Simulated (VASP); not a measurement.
Set up this calculation in VASP 6.6.1, as the native input.

```
Task                   : single point
Functional             : PBE
Potentials or basis    : VASP PAW PBE potentials, release 64 (P)
Cutoff                 : 520 eV
k mesh                 : 6 × 4 × 4
Occupations            : gaussian, width 0.1 eV
Spin                   : no spin polarisation
Dipole correction      : no
Further INCAR settings : ALGO = Normal; EDIFF = 1e-06; NBANDS = 30
```

The structure of P lies in POSCAR:

```
P
1.0
    3.4952586117      0.0000000000      0.0000000000
    0.0000000000      5.0007896061      0.0000000000
    0.0000000000      0.0000000000      7.0065961311
P
8
Direct
    0.2499864273      0.5235310335      0.1250053136
    0.2499864273      0.9764689665      0.6250053136
    0.7499864273      0.0235310335      0.8749946864
    0.2500135727      0.9764689665      0.1250053136
    0.7500135727      0.0235310335      0.3749946864
    0.7500135727      0.4764689665      0.8749946864
    0.7499864273      0.4764689665      0.3749946864
    0.2500135727      0.5235310335      0.6250053136
```

The cell was generated, and may not be a known phase.

These files were run (other wordings do the same):

INCAR

```
SYSTEM = P
PREC = Accurate
ENCUT = 520
EDIFF = 1E-6
ISMEAR = 0
SIGMA = 0.1
LREAL = .FALSE.
LASPH = .TRUE.
NELM = 60
ALGO = Normal
ISIF = 2
LWAVE = .FALSE.
LCHARG = .TRUE.
GGA = PE
LELF = .TRUE.
LVHAR = .TRUE.
NBANDS = 30
```

KPOINTS

```
regular mesh
0
G
  6 4 4
  0 0 0
```

Potentials or basis: VASP PAW PBE potentials, release 64 (P).

The run is started by

```console
$ cat potpaw_PBE.64/P/POTCAR > POTCAR
$ mpirun -np 1 vasp_std > vasp.out
```

Results of the run:

- Pressure: -0.3 GPa
- Largest force: 0.035 eV/Å
- Band gap on the k mesh: zero (bands 20 and 21 overlap by 0.87 eV)

Run time: 100 s on 1 thread of Intel(R) Xeon(R) Platinum 8259CL CPU @ 2.50GHz (Skylake/Cascade Lake), with other jobs on the host, peak memory 0.26 GiB.
